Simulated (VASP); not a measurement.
WSeS: single point with LDA

The system is WSeS, a sheet with vacuum.

```
S W Se
1.0
     3.18561    0.00000    0.00000
    -1.59281    2.75882    0.00000
     0.00000    0.00000   30.20000
S W Se
1 1 1
Direct
  0.66667 0.33333 0.23154
  0.33333 0.66667 0.28211
  0.66667 0.33333 0.33834
```

```yaml
Program: VASP 6.6.1
Task: single point
Functional: LDA
Potentials_or_basis: VASP PAW LDA potentials, release 64 (S, W_sv, Se)
Cutoff: 400 eV
k_mesh: 12 × 12 × 1
Occupations: gaussian, width 0.03 eV
Spin: no spin polarisation
Dipole_correction: yes
Further_INCAR_settings: ALGO = Normal; EDIFF = 1e-06; NBANDS = 20; NELMDL = -8
```

```
Largest force          : 0.108 eV/Å
Band gap on the k mesh : 1.84 eV (least direct gap 1.89 eV)
```

Forces in eV/Å, atoms in the order of the input:
```
S    0.000  0.000 -0.048
W    0.000  0.000 -0.060
Se   0.000  0.000  0.108
```

Levels at points of the mesh, in eV from the valence-band top:
| k point | band 11 | band 12 | band 13 | band 14 | band 15 | band 16 |
| --- | --- | --- | --- | --- | --- | --- |
| (0.00, 0.00, 0.00) | -1.21 | -1.21 | -0.17 | 3.11 | 3.11 | 3.41 |
| (0.50, 0.00, 0.00) | -2.15 | -0.90 | -0.87 | 2.86 | 3.13 | 3.97 |

Wall time 2.7 min on 1 thread of Intel Xeon 8481C, with other jobs on the host, peak memory 0.3 GiB.

Caveat: spin-orbit coupling is left out, which moves the levels of the heavy elements.
